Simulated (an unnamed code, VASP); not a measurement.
**NiO: VASP beside the unnamed code**

File INCAR:

```
SYSTEM = NiO
PREC = Accurate ; ENCUT = 520
EDIFF = 1E-6 ; ISMEAR = -1
SIGMA = 0.05 ; LREAL = .False.
LASPH = .True. ; NELM = 150
ALGO = Normal ; ISIF = 2
LWAVE = .False. ; LCHARG = .True.
ISPIN = 2 ; MAGMOM = 2 2 0 0
LORBIT = 11 ; LMAXMIX = 4
LDAU = .True. ; LDAUTYPE = 2
LDAUL = 2 -1 ; LDAUU = 6.9 0
LDAUJ = 0 0 ; LDAUPRINT = 1
GGA = PE ; LELF = .True.
LVHAR = .True. ; NBANDS = 28
```

Contents of KPOINTS:

```
regular mesh
0
Gamma
  8 8 4
  0 0 0
```

File POSCAR:

```
NiO
1.0
    0.0000000000      2.0993200000      2.0993200000
    2.0993200000      0.0000000000      2.0993200000
    4.1986400000      4.1986400000      0.0000000000
Ni O
2 2
Direct
    0.0000000000      0.0000000000      0.0000000000
    0.0000000000      0.0000000000      0.5000000000
    0.5000000000      0.5000000000      0.2500000000
    0.5000000000      0.5000000000      0.7500000000
```

Input for the unnamed code:

```yaml
crystal:
  lattice:
    - [0.0, 2.09932, 2.09932]
    - [2.09932, 0.0, 2.09932]
    - [4.19864, 4.19864, 0.0]
  atoms:
    - { symbol: Ni, position: [0.0, 0.0, 0.0], spin: 2.0 }
    - { symbol: Ni, position: [0.0, 0.0, 0.5], spin: 2.0 }
    - { symbol: O, position: [0.5, 0.5, 0.25] }
    - { symbol: O, position: [0.5, 0.5, 0.75] }
magnetization:
  spin_polarized: true
hamiltonian:
  xc: pbe
  pseudopotentials: { kind: paw }
  hubbard: { sites: [{ species: Ni, l: d, u_eff: 6.9 }] }
basis:
  ecutwfc: 420
kpoints:
  mp_grid: { grid: [8, 8, 4] }
scf:
  occupations: { method: fermi_dirac, width: 0.05 }
  lower_state_search: "off"
output:
  forces: true
  stress: true
```

Alike in both runs: task single point; functional PBE; k mesh 8 × 8 × 4; occupations fermi-dirac, width 0.05 eV; collinear spin; Hubbard terms Ni d U = 6.9 eV.

|  | VASP | unnamed code |
| --- | --- | --- |
| version | VASP 6.6.1 | unnamed code |
| potentials or method | VASP PAW PBE potentials, release 64 (Ni, O) | PAW, plane waves, scalar-relativistic |
| plane-wave cutoff (eV) | 520 | 420 |
| valence electrons in the cell | 32 | 48 |

The unnamed code gave:

```
pressure (GPa)                                                : 10.5
net moment per atom (μB)                                      : 1.00
size of the moment on the site where the two differ most (μB) : 1.74
```

Estimate VASP's values.

pressure (GPa): -1.0; net moment per atom (μB): 1.00; size of the moment on the site where the two differ most (μB): 1.85.

Site moments also hang on the region over which each program counts them. The programs project onto different local orbitals, so the same U acts differently, and such runs can settle in different states. VASP's potentials hold 32 valence electrons a cell and the unnamed code's 48, so a difference there can come from the potentials and not from the codes.
